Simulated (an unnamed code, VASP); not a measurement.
# Sc3Al: VASP beside the unnamed code

File INCAR:

```
SYSTEM = Sc3Al
PREC     = Accurate       ! precision mode
ENCUT    = 520            ! plane-wave cutoff, eV
EDIFF    = 1E-6           ! SCF threshold, eV
ISMEAR   = 0              ! smearing method
SIGMA    = 0.15           ! smearing width, eV
LREAL    = .False.        ! projectors in reciprocal space
LASPH    = .True.         ! aspherical terms in the spheres
NELM     = 60             ! most SCF steps
ALGO     = Fast           ! electronic algorithm
ISIF     = 2              ! what is computed and relaxed
LWAVE    = .False.        ! write WAVECAR
LCHARG   = .True.         ! write CHGCAR
GGA      = PS             ! functional
LELF     = .True.         ! ELF
LVHAR    = .True.       
NBANDS   = 26             ! bands
```

File KPOINTS:

```
Automatic mesh
0
Gamma
  12 12 12
  0 0 0
```

File POSCAR:

```
Sc3Al
1.0
    4.3091730737      0.0000000000      0.0000000000
    0.0000000000      4.3091730737      0.0000000000
    0.0000000000      0.0000000000      4.2435511487
Sc Al
3 1
Direct
    0.5000000000      0.0000000000      0.5000000000
    0.0000000000      0.5000000000      0.5000000000
    0.5000000000      0.5000000000      0.0000000000
    0.0000000000      0.0000000000      0.0000000000
```

Input for the unnamed code:

```yaml
crystal:
  lattice:
    - [4.3091730737, 0.0, 0.0]
    - [0.0, 4.3091730737, 0.0]
    - [0.0, 0.0, 4.2435511487]
  atoms:
    - { symbol: Sc, position: [0.5, 0.0, 0.5] }
    - { symbol: Sc, position: [0.0, 0.5, 0.5] }
    - { symbol: Sc, position: [0.5, 0.5, 0.0] }
    - { symbol: Al, position: [0.0, 0.0, 0.0] }
basis:
  ecutwfc: 420
kpoints:
  mp_grid: { grid: [12, 12, 12] }
hamiltonian:
  xc: pbesol
scf:
  occupations: { method: gaussian, width: 0.15 }
output:
  forces: true
  stress: true
  eigenvalues: true
```

Change from the starting cell: strain -0.015 along x and y, -0.030 along z, atoms carried along.

Alike in both runs: task single point; functional PBEsol; k mesh 12 × 12 × 12; occupations gaussian, width 0.15 eV; no spin polarisation.

```csv
,VASP,unnamed code
version,VASP 6.6.1,unnamed code
potentials or method,"VASP PAW PBE potentials, release 64 (Sc_sv, Al)","scalar-relativistic, plane waves, PAW"
plane-wave cutoff (eV),520,420
valence electrons in the cell,36,36
```

|  | VASP | unnamed code | unnamed code less VASP |
| --- | --- | --- | --- |
| gap on the k mesh at the Fermi level (eV) | none | none | - |
| pressure (GPa) | 4.6 | 4.6 | -0.06 |
| traceless stress, the component that is largest in VASP (GPa) | 0.75 | 0.74 | -0.003 |

VASP's potentials were made for PBE, not for PBEsol. A gap of «none» marks a metal or a gap that the smearing closes.

Cost of the runs:

- unnamed code: 7.8 s of wall time on 2 threads of an Arm Neoverse V2, started by `dft run input.yaml --threads 2 --pin off --max-ram 5120MiB --backend cpu --events-out ev --progress --plain --runs-dir out`.

Each run was timed once on a shared host, so it is rough. A time includes anything else that the run computed. The unnamed code was a development build.
